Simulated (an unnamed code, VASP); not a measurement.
# Two plane-wave programs on Zn

File INCAR:

```
SYSTEM = Zn
PREC = Accurate ; ENCUT = 600
EDIFF = 1E-6 ; ISMEAR = -1
SIGMA = 0.1 ; LREAL = .False.
LASPH = .True. ; NELM = 80
ALGO = Normal ; ISIF = 3
LWAVE = .False. ; LCHARG = .False.
GGA = CA ; IBRION = 2
NSW = 80 ; EDIFFG = -0.01
```

File KPOINTS:

```
Automatic mesh
0
Gamma
  5 5 5
  0 0 0
```

The input POSCAR:

```
Zn
1.0
    4.9553948694      0.0000000000      0.0000000000
    0.0000000000      4.9553948694      0.0000000000
    0.0000000000      0.0000000000      4.9553948694
Zn
8
Direct
    0.0000000000      0.0000000000      0.0000000000
    0.5000000000      0.5000000000      0.5000000000
    0.2500000000      0.0000000000      0.5000000000
    0.7500000000      0.0000000000      0.5000000000
    0.5000000000      0.2500000000      0.0000000000
    0.5000000000      0.7500000000      0.0000000000
    0.0000000000      0.5000000000      0.2500000000
    0.0000000000      0.5000000000      0.7500000000
```

Input for the unnamed code:

```yaml
crystal:
  lattice:
    - [4.9553948694, 0.0, 0.0]
    - [0.0, 4.9553948694, 0.0]
    - [0.0, 0.0, 4.9553948694]
  atoms:
    - { symbol: Zn, position: [0.0, 0.0, 0.0] }
    - { symbol: Zn, position: [0.5, 0.5, 0.5] }
    - { symbol: Zn, position: [0.25, 0.0, 0.5] }
    - { symbol: Zn, position: [0.75, 0.0, 0.5] }
    - { symbol: Zn, position: [0.5, 0.25, 0.0] }
    - { symbol: Zn, position: [0.5, 0.75, 0.0] }
    - { symbol: Zn, position: [0.0, 0.5, 0.25] }
    - { symbol: Zn, position: [0.0, 0.5, 0.75] }
hamiltonian:
  xc: lda
  pseudopotentials:
    kind: paw
    paw:
      Zn: "pseudopotentials/Zn.paw"
basis:
  ecutwfc: 420
  fft_grid_basis: typed
kpoints:
  mp_grid: { grid: [5, 5, 5], shift: [0, 0, 0] }
magnetization:
  spin_polarized: false
scf:
  occupations: { method: fermi_dirac, width: 0.1 }
relax:
  max_steps: 60
  f_tol: 0.01
  cell: {}
```

Alike in both runs: task relaxation of cell and atoms; functional LDA; k mesh 5 × 5 × 5; occupations fermi-dirac, width 0.1 eV; no spin polarisation.

|  | VASP | unnamed code |
| --- | --- | --- |
| version | VASP 6.6.1 | unnamed code |
| potentials or method | VASP PAW LDA potentials, release 64 (Zn), cutoff 600 eV | plane waves (420 eV) with PAW, scalar-relativistic |
| valence electrons in the cell | 96 | 96 |

|  | VASP | unnamed code | unnamed code less VASP |
| --- | --- | --- | --- |
| relaxed volume (Å³/atom) | 13.75 | 13.67 | -0.080 |
| relaxed cell length with the largest relative difference (Å) | 4.792 | 4.782 | -0.0093 |

LDA's correlation is that of Perdew and Zunger in VASP and of Perdew and Wang (1992) in the unnamed code.
